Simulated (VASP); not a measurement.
# GaP2 (P-3m1) in VASP: further runs

Runs on GaP2. Level: PBE. Tasks: single point.

Program: VASP 6.6.1. These are calculated values, not measurements. Logs are shortened: lines on timing, memory, paths and dates and some standing lists are left out, and cuts for length are marked.

**1. The cell of the first run**

Symmetry: P-3m1, No. 164, trigonal system. The conventional cell has a = 3.462 Å, b = 3.462 Å, c = 4.819 Å, α = 90.00°, β = 90.00°, γ = 120.00°. Ga (site symmetry -3m) has 6 P at 2.66 Å and 6 Ga at 3.46 Å within 3.5 Å. Within 3.2 Å of P (site symmetry 3m) lie 3 P at 2.39 Å and 3 Ga at 2.66 Å.

The cell was generated, and may not be a known phase.

**2. Single point, PBE**

Contents of INCAR:

```
  PREC = Accurate
  ENCUT = 500
  EDIFF = 1E-6
  ISMEAR = 0
  SIGMA = 0.2
  LREAL = F
  LASPH = T
  NELM = 120
  ALGO = Normal
  ISIF = 2
  LWAVE = F
  LCHARG = F
  GGA = PE
  NBANDS = 18
  GGA_COMPAT = F
```

Contents of KPOINTS:

```
Automatic mesh
0
Gamma
  6 6 4
```

Contents of POSCAR:

```
GaP2
1.0
    3.4618802761      0.0000000000      0.0000000000
   -1.7309401380      2.9980762640      0.0000000000
    0.0000000000      0.0000000000      4.8187209595
Ga P
1 2
Direct
    0.0000000000      0.0000000000      0.5000000000
    0.3333333333      0.6666666667      0.1366138743
    0.6666666667      0.3333333333      0.8633861257
```

Potentials or basis: VASP PAW PBE potentials, release 64 (Ga_d, P).

Command:

```sh
cat potpaw_PBE.64/Ga_d/POTCAR potpaw_PBE.64/P/POTCAR > POTCAR
mpirun -np 1 vasp_std > vasp.out
```

OUTCAR:

```text
PREC = Accurate
   ENCUT = 500
   EDIFF = 1E-6
   ISMEAR = 0
   LREAL = F
   LASPH = T
   NELM = 120
   ISIF = 2
   GGA = PE

 ion  position               nearest neighbor table
   1  0.000  0.000  0.500-   2 2.66   3 2.66   3 2.66   2 2.66   3 2.66   2 2.66
   2  0.333  0.667  0.137-   3 2.39   3 2.39   3 2.39   1 2.66   1 2.66   1 2.66
   3  0.667  0.333  0.863-   2 2.39   2 2.39   2 2.39   1 2.66   1 2.66   1 2.66

  LATTYP: Found a hexagonal cell.
 ALAT       =     3.4618802761
 C/A-ratio  =     1.3919374950

  Lattice vectors:

 A1 = (   3.4618802761,   0.0000000000,   0.0000000000)
 A2 = (  -1.7309401380,   2.9980762640,   0.0000000000)
 A3 = (   0.0000000000,   0.0000000000,   4.8187209595)

Analysis of symmetry for initial positions (statically):
=====================================================================
 Subroutine PRICEL returns:
 Original cell was already a primitive cell.

 Routine SETGRP: Setting up the symmetry group for a
 hexagonal supercell.

 Subroutine GETGRP returns: Found 12 space group operations
 (whereof 12 operations were pure point group operations)
 out of a pool of 24 trial point group operations.

The static configuration has the point symmetry D_3d.

Analysis of symmetry for dynamics (positions and initial velocities):
=====================================================================
 Subroutine PRICEL returns:
 Original cell was already a primitive cell.

 Routine SETGRP: Setting up the symmetry group for a
 hexagonal supercell.

 Subroutine GETGRP returns: Found 12 space group operations
 (whereof 12 operations were pure point group operations)
 out of a pool of 24 trial point group operations.

The dynamic configuration has the point symmetry D_3d.

 Subroutine INISYM returns: Found 12 space group operations
 (whereof 12 operations are pure point group operations),
 and found     1 'primitive' translations

----------------------------------------------------------------------------------------

                                     Primitive cell

  volume of cell :      50.0134

  direct lattice vectors                    reciprocal lattice vectors
     3.461880276  0.000000000  0.000000000     0.288860365  0.166773609  0.000000000
    -1.730940138  2.998076264  0.000000000     0.000000000  0.333547219  0.000000000
     0.000000000  0.000000000  4.818720960     0.000000000  0.000000000  0.207523948

  length of vectors
     3.461880276  3.461880276  4.818720960     0.333547219  0.333547219  0.207523948

  position of ions in fractional coordinates (direct lattice)
     0.000000000  0.000000000  0.500000000
     0.333333333  0.666666667  0.136613874
     0.666666667  0.333333333  0.863386126

  ion indices of the primitive-cell ions
   primitive index   ion index
                 1           1
                 2           2
                 3           3

----------------------------------------------------------------------------------------

 KPOINTS: Automatic mesh

Automatic generation of k-mesh.
 Grid dimensions read from file:
 generate k-points for:    6    6    4

 Generating k-lattice:

  Cartesian coordinates                     Fractional coordinates (reciprocal lattice)
     0.048143394  0.027795602  0.000000000     0.166666667  0.000000000  0.000000000
     0.000000000  0.055591203  0.000000000     0.000000000  0.166666667  0.000000000
     0.000000000  0.000000000  0.051880987     0.000000000  0.000000000  0.250000000

  Length of vectors
     0.055591203  0.055591203  0.051880987

  Shift w.r.t. Gamma in fractional coordinates (k-lattice)
     0.000000000  0.000000000  0.000000000

 Subroutine IBZKPT returns following result:
 ===========================================

 Found     24 irreducible k-points:

 Following reciprocal coordinates:
            Coordinates               Weight
  0.000000  0.000000  0.000000      1.000000
  0.166667  0.000000  0.000000      6.000000
  0.333333  0.000000  0.000000      6.000000
  0.500000 -0.000000  0.000000      3.000000
  0.166667  0.166667  0.000000      6.000000
  0.333333  0.166667  0.000000     12.000000
[... 16 lines left out ...]
  0.333333  0.166667  0.500000     12.000000
  0.333333  0.333333  0.500000      2.000000
   k-points           NKPTS =     24   k-points in BZ     NKDIM =     24   number of bands    NBANDS=     18
   number of dos      NEDOS =    301   number of ions     NIONS =      3
   total plane-waves  NPLWV =  28224
   dimension x,y,z NGX =    28 NGY =   28 NGZ =   36
   dimension x,y,z NGXF=    56 NGYF=   56 NGZF=   72
   ions per type =               1   2
   NGX,Y,Z   is equivalent  to a cutoff of  13.45, 13.45, 12.42 a.u.
   NGXF,Y,Z  is equivalent  to a cutoff of  26.89, 26.89, 24.84 a.u.
 SYSTEM =  unknown system
   PREC   = accura    normal or accurate (medium, high low for compatibility)
   ISTART =      0    job   : 0-new  1-cont  2-samecut
   ICHARG =      2    charge: 1-file 2-atom 10-const
   ISPIN  =      1    spin polarized calculation?
   LNONCOLLINEAR =      F non collinear calculations
   LSORBIT =      F    spin-orbit coupling
   LASPH  =      T    aspherical Exc in radial PAW
   ENCUT  =  500.0 eV  36.75 Ry    6.06 a.u.   6.31  6.31  8.79*2*pi/ulx,y,z
   NELM   =    120;   NELMIN=  2; NELMDL= -5     # of ELM steps
   EDIFF  = 0.1E-05   stopping-criterion for ELM
   LREAL  =      F    real-space projection
   EDIFFG = 0.1E-04   stopping-criterion for IOM
   NSW    =      0    number of steps for IOM
   IBRION =     -1    ionic relax: 0-MD 1-quasi-New 2-CG
   NFREE  =      0    steps in history (QN), initial steepest desc. (CG)
   ISIF   =      2    stress and relaxation
   ISYM   =      2    0-nonsym 1-usesym 2-fastsym
   POTIM  = 0.5000    time-step for ionic-motion
   TEBEG  =    0.0;   TEEND  =   0.0 temperature during run
   PSTRESS=    0.0 pullay stress
   NELECT =      23.0000    total number of electrons
   NUPDOWN=      -1.0000    fix difference up-down
   EMIN   =  10.00;   EMAX   =-10.00  energy-range for DOS
   EFERMI =   0.00;   METHOD = LEGACY
   ISMEAR =     0;   SIGMA  =   0.20  broadening in eV -4-tet -1-fermi 0-gaus
   EFERMI_NEDOS =   21; number of points for ismear=-14 and -15
   IALGO  =     38    algorithm
   IMIX   =      4    mixing-type and parameters
     AMIX     =   0.40;   BMIX     =  1.00
     AMIX_MAG =   1.60;   BMIX_MAG =  1.00
  volume/ion in A,a.u.               =      16.67       112.50
  Fermi-wavevector in a.u.,A,eV,Ry     =   1.263636  2.387926 21.725451  1.596776
  Thomas-Fermi vector in A             =   2.396983
   LORBIT       =      0    0 simple, 1 ext, 2 COOP (PROOUT), +10 PAW based schemes
   GGA     = PE    functional components
   LHFCALC =     F    Hartree Fock is set to
   AEXX    =    0.0000 exact exchange contribution
   IVDW    =     0    specifies the selected vdW correction
   LEPSILON=     F    determine dielectric tensor
   LRPA    =     F    only Hartree local field effects (RPA)
 non-spin polarized calculation
 Gauss-broadening in eV      SIGMA  =   0.20
  energy-cutoff  :      500.00
  volume of cell :       50.01
 maximum number of plane-waves:      1290
 NGX is ok and might be reduce to    28

 number of electron      23.0000007 magnetization

 Free energy of the ion-electron system (eV)
  ---------------------------------------------------
  ext. energy  EPLUGINS =         0.00000000
  ---------------------------------------------------
  free energy    TOTEN  =       -13.49826218 eV

  energy without entropy =      -13.48516910  energy(sigma->0) =      -13.49171564

 E-fermi :   7.5656     XC(G=0): -10.9595

 val. band max:        7.4056636775   @ k =   0.3333   0.0000   0.0000
 cond. band min:       7.5960426297   @ k =   0.1667   0.0000   0.2500
 fundamental gap:      0.1903789522
 Fermi energy:         7.5656334823

 k-point     1 :       0.0000    0.0000    0.0000
  band No.  band energies     occupation
      1      -7.5865      2.00000
      2      -7.2976      2.00000
      3      -7.2976      2.00000
      4      -7.2300      2.00000
      5      -7.2300      2.00000
      6      -7.1757      2.00000
[... 10 lines left out ...]
     17      14.7630      0.00000
     18      15.3635      0.00000

 k-point     2 :       0.1667    0.0000    0.0000
  band No.  band energies     occupation
      1      -7.3566      2.00000
      2      -7.3131      2.00000
      3      -7.2811      2.00000
      4      -7.2472      2.00000
      5      -7.2311      2.00000
      6      -6.9884      2.00000
[... 10 lines left out ...]
     17      13.7732      0.00000
     18      14.4624      0.00000

 k-point     3 :       0.3333    0.0000    0.0000
  band No.  band energies     occupation
      1      -7.3611      2.00000
      2      -7.2750      2.00000
      3      -7.2602      2.00000
      4      -7.2385      2.00000
      5      -7.2209      2.00000
      6      -5.8989      2.00000
[... 10 lines left out ...]
     17      13.2698      0.00000
     18      15.7546      0.00000

 k-point     4 :       0.5000   -0.0000    0.0000
  band No.  band energies     occupation
      1      -7.3846      2.00000
      2      -7.2854      2.00000
      3      -7.2586      2.00000
      4      -7.2162      2.00000
      5      -7.2066      2.00000
      6      -4.6119      2.00000
[... 375 lines left out ...]
      4      -7.2382      2.00000
      5      -7.2149      2.00000
      6      -5.7648      2.00000
[... 10 lines left out ...]
     17      14.4845      0.00000
     18      15.1522      0.00000

 k-point    23 :       0.3333    0.1667    0.5000
  band No.  band energies     occupation
      1      -7.4005      2.00000
      2      -7.2872      2.00000
      3      -7.2796      2.00000
      4      -7.2254      2.00000
      5      -7.2019      2.00000
      6      -4.3774      2.00000
[... 10 lines left out ...]
     17      14.0713      0.00000
     18      14.8852      0.00000

 k-point    24 :       0.3333    0.3333    0.5000
  band No.  band energies     occupation
      1      -7.3460      2.00000
      2      -7.3460      2.00000
      3      -7.2485      2.00000
      4      -7.2485      2.00000
      5      -7.2031      2.00000
      6      -3.1100      2.00000
[... 10 lines left out ...]
     17      13.2338      0.00000
     18      16.0407      0.00000

------------------------ aborting loop because EDIFF is reached ----------------------------------------

  FORCE on cell =-STRESS in cart. coord.  units (eV):
  Direction    XX          YY          ZZ          XY          YZ          ZX
  --------------------------------------------------------------------------------------
  -------------------------------------------------------------------------------------
  Total        0.0335916      0.0335916     -0.0550691      0.0000000      0.0000000     -0.0000000
  in kB        1.0761068      1.0761068     -1.7641374      0.0000000      0.0000000     -0.0000000
  external PRESSURE =       0.1293587 kB  Pullay stress =       0.0000000 kB

 VOLUME and BASIS-vectors are now :
 -----------------------------------------------------------------------------
  energy-cutoff  :      500.00
  volume of cell :       50.01
      direct lattice vectors                 reciprocal lattice vectors
     3.461880276  0.000000000  0.000000000     0.288860365  0.166773609  0.000000000
    -1.730940138  2.998076264  0.000000000     0.000000000  0.333547219  0.000000000
     0.000000000  0.000000000  4.818720960     0.000000000  0.000000000  0.207523948

 POSITION                                       TOTAL-FORCE (eV/Angst)
 -----------------------------------------------------------------------------------
      0.00000      0.00000      2.40936        -0.000000      0.000000      0.000000
     -0.00000      1.99872      0.65830         0.000000      0.000000     -0.017995
      1.73094      0.99936      4.16042        -0.000000     -0.000000      0.017995
 -----------------------------------------------------------------------------------
    total drift:                                0.000000     -0.000000      0.000000

  FREE ENERGIE OF THE ION-ELECTRON SYSTEM (eV)
  ---------------------------------------------------
  free  energy   TOTEN  =       -13.4982621828 eV

  energy  without entropy=      -13.4851691046  energy(sigma->0) =      -13.49171564
```

It took 14 s on 1 thread of Intel Xeon 8481C, shared host; peak memory 0.17 GiB.

What came out:

- Free energy: -13.4983 eV
- Pressure: 0.0 GPa
- Largest force: 0.018 eV/Å
- Band gap on the k mesh: zero (an odd number of electrons rules out a gap without spin polarisation)

Forces in eV/Å, atoms in the order of the input:
```
Ga   0.000  0.000  0.000
P    0.000  0.000 -0.018
P    0.000  0.000  0.018
```

Levels at points of the mesh, in eV from the Fermi level:
```
           k point  band 8  band 9  band 10  band 11  band 12  band 13  band 14  band 15
(0.00, 0.00, 0.00)   -7.41   -1.75    -1.75     0.94     0.94     1.18     3.89     7.10
(0.50, 0.00, 0.00)   -5.14   -4.37    -3.91    -3.91    -2.46     1.66     2.55     4.28
(0.00, 0.00, 0.50)   -2.25   -1.71    -1.71    -1.05     1.50     1.50     2.73     4.79
(0.50, 0.00, 0.50)   -6.88   -6.88    -3.48    -0.85    -0.42     0.19     3.83     4.42
```

Caveat: an odd number of electrons without spin polarisation forces a metal; a magnetic or distorted state may lie lower.

**3. Single point, PBE**

Contents of INCAR:

```
SYSTEM = GaP2
PREC = Accurate ; ENCUT = 500
EDIFF = 1E-6 ; ISMEAR = 0
SIGMA = 0.1 ; LREAL = .False.
LASPH = .True. ; NELM = 120
ALGO = Normal ; ISIF = 2
LWAVE = .False. ; LCHARG = .True.
GGA = PE ; LELF = .True.
LVHAR = .True. ; NBANDS = 32
GGA_COMPAT = .False.
```

Contents of KPOINTS:

```
regular mesh
0
Gamma
  6 6 2
  0 0 0
```

Contents of POSCAR:

```
GaP2
1.0
    3.7885441109      0.0000000000      0.0000000000
   -1.8942720554      3.2809754434      0.0000000000
    0.0000000000      0.0000000000     10.1058414468
Ga P
2 4
Direct
    0.6666666667      0.3333333333      0.7102621646
    0.3333333333      0.6666666667      0.2897378354
    0.3333333333      0.6666666667      0.0413628984
    0.6666666667      0.3333333333      0.9586371016
    0.6666666667      0.3333333333      0.3673133607
    0.3333333333      0.6666666667      0.6326866393
```

Potentials or basis: VASP PAW PBE potentials, release 64 (Ga_d, P).

Command:

```sh
cat potpaw_PBE.64/Ga_d/POTCAR potpaw_PBE.64/P/POTCAR > POTCAR
mpirun -np 1 vasp_std > vasp.out
```

It took 62 s on 1 thread of Intel Xeon (Emerald Rapids), shared host; peak memory 0.25 GiB.

It converged, with:

- Free energy: -27.0214 eV
- Pressure: 0.1 GPa
- Largest force: 0.234 eV/Å
- Band gap on the k mesh: zero (bands 23 and 24 overlap by 0.70 eV)

Forces in eV/Å, atoms in the order of the input:
```
Ga   0.000  0.000 -0.052
Ga   0.000  0.000  0.052
P    0.000  0.000  0.234
P    0.000  0.000 -0.234
P    0.000  0.000 -0.052
P    0.000  0.000  0.052
```

Stress tensor (GPa, compression positive):
```
 0.31  0.00  0.00
 0.00  0.31  0.00
 0.00  0.00 -0.28
```

Levels at points of the mesh, in eV from the Fermi level:
```tsv
k point	band 19	band 20	band 21	band 22	band 23	band 24	band 25	band 26	band 27	band 28
(0.00, 0.00, 0.00)	-0.37	-0.16	-0.16	-0.13	0.19	0.19	1.13	1.13	3.00	3.49
(0.50, 0.00, 0.00)	-2.87	-1.69	-1.43	-1.27	-0.67	-0.37	2.04	2.26	3.45	3.82
(0.00, 0.00, 0.50)	-1.09	-0.22	-0.22	0.28	0.28	1.11	1.11	1.18	2.70	2.88
(0.50, 0.00, 0.50)	-2.86	-1.77	-1.17	-1.13	-0.68	-0.27	1.95	2.97	3.31	3.31
```

Caveat: semilocal functionals underestimate gaps, and a narrow one can read as zero.

[end of part 1 of 2]

The gap in the log of VASP goes by the Fermi energy; the results here count the filled bands.